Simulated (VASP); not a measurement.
# Zr2NO in VASP: single point with PBE+D3(BJ)

Aim: the single point of Zr2NO with PBE+D3(BJ).

Program: VASP 6.6.1. These are calculated values, not measurements. Logs are shortened: lines on timing, memory, paths and dates and some standing lists are left out, and cuts for length are marked.

## 1. The cell of the first run

The cell holds a slab with vacuum, 4 atoms: a = 3.217 Å, b = 3.217 Å, c = 17.996 Å, α = 90.00°, β = 90.00°, γ = 120.00°.

## 2. Single point, PBE+D3(BJ), collinear spin, ferromagnetic start

File INCAR:

```
SYSTEM = Zr2NO
PREC = Accurate
ENCUT = 520
EDIFF = 1E-6
ISMEAR = 0
SIGMA = 0.1
LREAL = .False.
LASPH = .True.
NELM = 200
ALGO = Normal
ISIF = 2
LWAVE = .False.
LCHARG = .False.
ISPIN = 2
MAGMOM = 0 0 0 2
LORBIT = 11
LMAXMIX = 4
LDIPOL = .True.
IDIPOL = 3
DIPOL = 0.5 0.5 0.332
GGA = PE
IVDW = 12
NBANDS = 30
GGA_COMPAT = .False.
NELMDL = -8
```

File KPOINTS:

```
regular mesh
0
Gamma
  9 9 1
  0 0 0
```

File POSCAR:

```
Zr2NO
1.0
    3.2174033418      0.0000000000      0.0000000000
   -1.6087016709      2.7863530283      0.0000000000
    0.0000000000      0.0000000000     17.9955027160
Zr N O
2 1 1
Direct
    0.3333333333      0.6666666667      0.3609514454
    0.6666666667      0.3333333333      0.2222777581
    0.0000000000      0.0000000000      0.2916146018
    0.3333333333      0.8333333333      0.4545705663
```

Potentials or basis: VASP PAW PBE potentials, release 64 (Zr_sv, N, O).

Started as:

```console
cat potpaw_PBE.64/Zr_sv/POTCAR potpaw_PBE.64/N/POTCAR potpaw_PBE.64/O/POTCAR > POTCAR
mpirun -np 1 vasp_std > vasp.out
```

OUTCAR:

```text
SYSTEM = Zr2NO
   PREC = Accurate
   ENCUT = 520
   EDIFF = 1E-6
   ISMEAR = 0
   LREAL = .False.
   LASPH = .True.
   NELM = 200
   ISIF = 2
   ISPIN = 2
   LORBIT = 11
   GGA = PE
   IVDW = 12
   NELMDL = -8
 IVDW          = 12

 ion  position               nearest neighbor table
   1  0.333  0.667  0.361-   4 1.77   3 2.24   3 2.24   3 2.24   2 3.11   2 3.11   2 3.11
   2  0.667  0.333  0.222-   3 2.24   3 2.24   3 2.24   1 3.11   1 3.11   1 3.11
   3  0.000  0.000  0.292-   1 2.24   1 2.24   1 2.24   2 2.24   2 2.24   2 2.24
   4  0.333  0.833  0.455-   1 1.77

  LATTYP: Found a hexagonal cell.
 ALAT       =     3.2174033418
 C/A-ratio  =     5.5931758640

  Lattice vectors:

 A1 = (   3.2174033418,   0.0000000000,   0.0000000000)
 A2 = (  -1.6087016709,   2.7863530283,   0.0000000000)
 A3 = (   0.0000000000,   0.0000000000,  17.9955027160)

Analysis of symmetry for initial positions (statically):
=====================================================================
 Subroutine PRICEL returns:
 Original cell was already a primitive cell.

 Routine SETGRP: Setting up the symmetry group for a
 hexagonal supercell.

 Subroutine GETGRP returns: Found  1 space group operations
 (whereof  1 operations were pure point group operations)
 out of a pool of 24 trial point group operations.

The static configuration has the point symmetry C_1 .

Analysis of symmetry for dynamics (positions and initial velocities):
=====================================================================
 Subroutine PRICEL returns:
 Original cell was already a primitive cell.

 Routine SETGRP: Setting up the symmetry group for a
 hexagonal supercell.

 Subroutine GETGRP returns: Found  1 space group operations
 (whereof  1 operations were pure point group operations)
 out of a pool of 24 trial point group operations.

The dynamic configuration has the point symmetry C_1 .

Analysis of structural, dynamic, and magnetic symmetry:
=====================================================================
 Subroutine PRICEL returns:
 Original cell was already a primitive cell.

 Routine SETGRP: Setting up the symmetry group for a
 hexagonal supercell.

 Subroutine GETGRP returns: Found  1 space group operations
 (whereof  1 operations were pure point group operations)
 out of a pool of 24 trial point group operations.

The overall configuration has the point symmetry C_1 .

 Subroutine INISYM returns: Found  1 space group operations
 (whereof  1 operations are pure point group operations),
 and found     1 'primitive' translations

----------------------------------------------------------------------------------------

                                     Primitive cell

  volume of cell :     161.3265

  direct lattice vectors                    reciprocal lattice vectors
     3.217403342  0.000000000  0.000000000     0.310809648  0.179446034  0.000000000
    -1.608701671  2.786353028  0.000000000     0.000000000  0.358892068  0.000000000
     0.000000000  0.000000000 17.995502716     0.000000000  0.000000000  0.055569440

  length of vectors
     3.217403342  3.217403342 17.995502716     0.358892068  0.358892068  0.055569440

  position of ions in fractional coordinates (direct lattice)
     0.333333333  0.666666667  0.360951445
     0.666666667  0.333333333  0.222277758
     0.000000000  0.000000000  0.291614602
     0.333333333  0.833333333  0.454570566

  ion indices of the primitive-cell ions
   primitive index   ion index
                 1           1
                 2           2
                 3           3
                 4           4

----------------------------------------------------------------------------------------

 KPOINTS: regular mesh

Automatic generation of k-mesh.
 Grid dimensions read from file:
 generate k-points for:    9    9    1

 Generating k-lattice:

[... 21 lines left out ...]
 -0.111111  0.111111  0.000000      2.000000
  0.222222 -0.000000  0.000000      2.000000
  0.000000  0.222222  0.000000      2.000000
[... 16 lines left out ...]
  0.333333  0.111111  0.000000      2.000000
 -0.111111  0.444444  0.000000      2.000000
 [... further k-points ...]
   k-points           NKPTS =     41   k-points in BZ     NKDIM =     41   number of bands    NBANDS=     30
   number of dos      NEDOS =    301   number of ions     NIONS =      4
   total plane-waves  NPLWV =  80640
   dimension x,y,z NGX =    24 NGY =   24 NGZ =  140
   dimension x,y,z NGXF=    48 NGYF=   48 NGZF=  280
   ions per type =               2   1   1
   NGX,Y,Z   is equivalent  to a cutoff of  12.40, 12.40, 12.93 a.u.
   NGXF,Y,Z  is equivalent  to a cutoff of  24.80, 24.80, 25.87 a.u.
 SYSTEM =  Zr2NO
   PREC   = accura    normal or accurate (medium, high low for compatibility)
   ISTART =      0    job   : 0-new  1-cont  2-samecut
   ICHARG =      2    charge: 1-file 2-atom 10-const
   ISPIN  =      2    spin polarized calculation?
   LNONCOLLINEAR =      F non collinear calculations
   LSORBIT =      F    spin-orbit coupling
   LASPH  =      T    aspherical Exc in radial PAW
   ENCUT  =  520.0 eV  38.22 Ry    6.18 a.u.   5.98  5.98 33.46*2*pi/ulx,y,z
   NELM   =    200;   NELMIN=  2; NELMDL= -8     # of ELM steps
   EDIFF  = 0.1E-05   stopping-criterion for ELM
   LREAL  =      F    real-space projection
   EDIFFG = 0.1E-04   stopping-criterion for IOM
   NSW    =      0    number of steps for IOM
   IBRION =     -1    ionic relax: 0-MD 1-quasi-New 2-CG
   NFREE  =      0    steps in history (QN), initial steepest desc. (CG)
   ISIF   =      2    stress and relaxation
   ISYM   =      2    0-nonsym 1-usesym 2-fastsym
   POTIM  = 0.5000    time-step for ionic-motion
   TEBEG  =    0.0;   TEEND  =   0.0 temperature during run
   PSTRESS=    0.0 pullay stress
   NELECT =      35.0000    total number of electrons
   NUPDOWN=      -1.0000    fix difference up-down
   EMIN   =  10.00;   EMAX   =-10.00  energy-range for DOS
   EFERMI =   0.00;   METHOD = LEGACY
   ISMEAR =     0;   SIGMA  =   0.10  broadening in eV -4-tet -1-fermi 0-gaus
   EFERMI_NEDOS =   21; number of points for ismear=-14 and -15
   IALGO  =     38    algorithm
   IMIX   =      4    mixing-type and parameters
     AMIX     =   0.40;   BMIX     =  1.00
     AMIX_MAG =   1.60;   BMIX_MAG =  1.00
  volume/ion in A,a.u.               =      40.33       272.17
  Fermi-wavevector in a.u.,A,eV,Ry     =   0.983699  1.858922 13.165869  0.967664
  Thomas-Fermi vector in A             =   2.114877
   LORBIT       =     11    0 simple, 1 ext, 2 COOP (PROOUT), +10 PAW based schemes
   GGA     = PE    functional components
   LHFCALC =     F    Hartree Fock is set to
   AEXX    =    0.0000 exact exchange contribution
   IVDW    =    12    specifies the selected vdW correction
   LEPSILON=     F    determine dielectric tensor
   LRPA    =     F    only Hartree local field effects (RPA)
 spin polarized calculation
 Gauss-broadening in eV      SIGMA  =   0.10
  energy-cutoff  :      520.00
  volume of cell :      161.33
 maximum number of plane-waves:      4376
   NGX = 11   NGY = 11   NGZ = 67

 dipolmoment           0.000000      0.000000     -0.066585 electrons x Angstroem

 number of electron      35.0000004 magnetization       0.0003974

 number of electron      35.0000004 magnetization      -0.0000392

 dipolmoment           0.000000      0.000000      0.219732 electrons x Angstroem

 Free energy of the ion-electron system (eV)
  ---------------------------------------------------
  ext. energy  EPLUGINS =         0.00000000
  ---------------------------------------------------
  free energy    TOTEN  =       -34.40414384 eV

  energy without entropy =      -34.39053151  energy(sigma->0) =      -34.39733767

 E-fermi :  -1.4423     XC(G=0):  -4.8577

 val. band max:       -1.4577187795   @ k =   0.0000   0.1111   0.0000
 cond. band min:      -1.4081781613   @ k =   0.3333   0.1111   0.0000
 fundamental gap:      0.0495406182
 Fermi energy:        -1.4422844628

 spin component 1

 k-point     1 :       0.0000    0.0000    0.0000
  band No.  band energies     occupation
      1     -50.5329      1.00000
      2     -49.5883      1.00000
      3     -29.0649      1.00000
      4     -28.1858      1.00000
      5     -28.1779      1.00000
      6     -28.1700      1.00000
[... 757 lines left out ...]
     28       6.3008      0.00000
     29       6.7316      0.00000

 [... further k-points ...]

 spin component 2

 k-point     1 :       0.0000    0.0000    0.0000
  band No.  band energies     occupation
      1     -50.5329      1.00000
      2     -49.5883      1.00000
      3     -29.0649      1.00000
      4     -28.1858      1.00000
      5     -28.1779      1.00000
      6     -28.1700      1.00000
[... 757 lines left out ...]
     28       6.3054      0.00000
     29       6.7391      0.00000

 [... further k-points ...]

 [bands above 29 left out]

------------------------ aborting loop because EDIFF is reached ----------------------------------------

 vacuum level on the upper side and lower side of the slab       (xc-potential included)         2.152        -2.135

 Edisp (eV)   -0.95998

 E8    (eV) :    -0.4594

  FORCE on cell =-STRESS in cart. coord.  units (eV):
  Direction    XX          YY          ZZ          XY          YZ          ZX
  --------------------------------------------------------------------------------------
  -------------------------------------------------------------------------------------
  Total       2.49370     3.60040     3.46515     0.18629     2.90307    -1.22044
  in kB      24.76562    35.75652    34.41333     1.85011    28.83120   -12.12049
  external pressure =       31.65 kB  Pullay stress =        0.00 kB

 VOLUME and BASIS-vectors are now :
 -----------------------------------------------------------------------------
  energy-cutoff  :      520.00
  volume of cell :      161.33
      direct lattice vectors                 reciprocal lattice vectors
     3.217403342  0.000000000  0.000000000     0.310809648  0.179446034  0.000000000
    -1.608701671  2.786353028  0.000000000     0.000000000  0.358892068  0.000000000
     0.000000000  0.000000000 17.995502716     0.000000000  0.000000000  0.055569440

 POSITION                                       TOTAL-FORCE (eV/Angst)
 -----------------------------------------------------------------------------------
     -0.00000      1.85757      6.49550         0.356560     -0.512191      1.032355
      1.60870      0.92878      4.00000        -0.014642     -0.089718     -1.079260
      0.00000      0.00000      5.24775         0.232460     -0.568297     -0.251469
     -0.26812      2.32196      8.18023        -0.574378      1.170206      0.298375
 -----------------------------------------------------------------------------------
    total drift:                               -0.000040      0.000062     -0.000376

  FREE ENERGIE OF THE ION-ELECTRON SYSTEM (eV)
  ---------------------------------------------------
  free  energy   TOTEN  =       -35.3641283727 eV

  energy  without entropy=      -35.3505160405  energy(sigma->0) =      -35.35732221

 vacuum level on the upper side and lower side of the slab         7.550         3.062

 total charge

# of ion       s       p       d       tot
------------------------------------------
    1        2.180   6.042   2.028  10.250
    2        2.190   5.990   1.690   9.870
    3        1.255   2.484   0.000   3.738
    4        1.610   3.319   0.000   4.929
--------------------------------------------------
tot          7.234  17.835   3.718  28.787

 magnetization (x)

# of ion       s       p       d       tot
------------------------------------------
    1       -0.000   0.000   0.000   0.000
    2       -0.000  -0.000  -0.000  -0.000
    3       -0.000   0.000   0.000   0.000
    4       -0.000  -0.000   0.000  -0.000
--------------------------------------------------
tot         -0.000  -0.000  -0.000  -0.000
```

It took 13 min on 1 thread of Intel Xeon Platinum 8259CL at 2.50GHz (Skylake/Cascade Lake), shared host; peak memory 0.54 GiB.

What came out:

| Property | Result |
| --- | --- |
| Free energy | -35.3641 eV |
| Largest force | 1.337 eV/Å |
| Net moment | 0.00 μB per cell |
| Valence electrons inside the program's atomic spheres | Zr 10.25, 9.87; N 3.74; O 4.93 |
| Dispersion energy per atom | -0.240 eV |

Forces in eV/Å, atoms in the order of the input:
```
Zr   0.357 -0.512  1.032
Zr  -0.015 -0.090 -1.079
N    0.232 -0.568 -0.251
O   -0.574  1.170  0.298
```

Levels at points of the mesh, in eV from the Fermi level:
Spin up:
| k point | band 13 | band 14 | band 15 | band 16 | band 17 | band 18 | band 19 | band 20 | band 21 | band 22 |
| --- | --- | --- | --- | --- | --- | --- | --- | --- | --- | --- |
| (0.00, 0.00, 0.00) | -4.71 | -2.10 | -1.69 | -1.20 | -0.93 | 0.51 | 0.78 | 1.04 | 2.08 | 2.70 |
Spin down:
```tsv
k point	band 14	band 15	band 16	band 17	band 18	band 19	band 20	band 21
(0.00, 0.00, 0.00)	-2.10	-1.69	-1.20	-0.93	0.51	0.78	1.04	2.09
```
